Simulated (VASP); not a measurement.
BeTe: single point with r2SCAN

Crystal: BeTe.

```xyz
2
Lattice="0.1052 2.8207 2.8207 2.8207 0.1052 2.8207 2.8207 2.8207 0.1052" Properties=species:S:1:pos:R:3 pbc="T T T"
Be    0.0133    0.0133    0.0133
Te    1.4233    1.4233    1.4233
```

This cell differs from its parent crystal: epitaxial 111 strain -4.0%.

| Property | Result |
| --- | --- |
| Program | VASP 6.6.1 |
| Task | single point |
| Functional | r2SCAN |
| Potentials or basis | VASP PAW PBE potentials, release 64 (Be, Te) |
| Cutoff | 520 eV |
| k mesh | 8 × 8 × 8 |
| Occupations | gaussian, width 0.01 eV |
| Spin | no spin polarisation |
| Dipole correction | no |
| Further INCAR settings | ALGO = Normal; EDIFF = 1e-06; NBANDS = 11 |

```yaml
Pressure: 4.8 GPa
Largest_force: 0.006 eV/Å
Band_gap_on_the_k_mesh: 1.91 eV (least direct gap 3.19 eV)
```

Forces on the atoms (eV/Å):
```
Be   0.004  0.004  0.004
Te  -0.004 -0.004 -0.004
```

Stress tensor (GPa, compression positive):
```
 4.77 -2.27 -2.27
-2.27  4.77 -2.27
-2.27 -2.27  4.77
```

Levels at points of the mesh, in eV from the valence-band top:
```tsv
k point	band 1	band 2	band 3	band 4	band 5	band 6	band 7	band 8
(0.00, 0.00, 0.00)	-13.37	-0.58	0.00	0.00	3.19	3.96	3.96	4.94
(0.50, 0.00, 0.00)	-11.69	-6.31	-1.68	-1.44	3.31	4.60	4.84	8.16
(0.50, 0.50, 0.00)	-11.18	-5.85	-3.37	-2.91	1.91	2.82	10.52	10.63
(0.50, 0.50, 0.50)	-12.01	-6.37	-1.13	-1.13	4.03	5.03	5.03	8.57
```

It took 62 s on 1 thread of Intel(R) Xeon(R) Platinum 8559C (Emerald Rapids) (shared host), peak memory 0.19 GiB.

Caveat: the cell differs from its parent crystal (epitaxial 111 strain -4.0%); the cell stands under pressure; the PAW data sets were made with another functional, which shifts forces and pressure a little; spin-orbit coupling is left out, which moves the levels of the heavy elements. A k mesh can miss the band edges.
